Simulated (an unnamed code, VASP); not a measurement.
## One calculation of Mn, two programs

```xyz
6
Lattice="2.4534 0.0000 0.0000 -1.2267 2.1247 0.0000 0.0000 0.0000 11.8985" Properties=species:S:1:pos:R:3 pbc="T T T"
Mn    0.0000    0.0000    0.0000
Mn    0.0000    1.4165    1.9855
Mn    1.2267    0.7082    3.9637
Mn    0.0000    0.0000    5.9492
Mn    1.2267    0.7082    7.9348
Mn    0.0000    1.4165    9.9129
```

Alike in both runs: functional PBEsol; k mesh 21 × 21 × 4; occupations gaussian, width 0.1 eV; no spin polarisation.

The unnamed code relaxed the structure, and its values are those at the end. VASP's run is a single point on that final structure, the one shown.

|  | VASP | unnamed code |
| --- | --- | --- |
| version | VASP 6.6.1 | unnamed code |
| potentials or method | VASP PAW PBE potentials, release 64 (Mn_pv) | scalar-relativistic, plane waves, PAW |
| plane-wave cutoff (eV) | 520 | 420 |
| valence electrons in the cell | 78 | 90 |

|  | VASP | unnamed code | unnamed code less VASP |
| --- | --- | --- | --- |
| gap on the k mesh at the Fermi level (eV) | none | none | - |
| pressure (GPa) | -0.1 | 0.0 | +0.07 |

VASP's potentials were made for PBE, not for PBEsol. A gap of «none» marks a metal or a gap that the smearing closes. VASP's potentials hold 78 valence electrons a cell and the unnamed code's 90, so a difference there can come from the potentials and not from the codes.

How long it took:

|  | unnamed code | VASP |
| --- | --- | --- |
| wall time | 63 s | not given |
| run on | 2 threads | 1 core |
| processor | Arm Neoverse V2 | Intel Xeon 8259CL |
| launch command | `dft run input.yaml --threads 2 --pin off --max-ram 4096MiB --backend cpu --events-out ev --progress --plain --runs-dir out` | `mpirun -np 1 vasp_std > vasp.out` |

Each time is that of a single run on a shared host, so it is rough. The unnamed code's time covers its whole relaxation, of 4 steps. The unnamed code was a development build. These times show the scale of the cost.
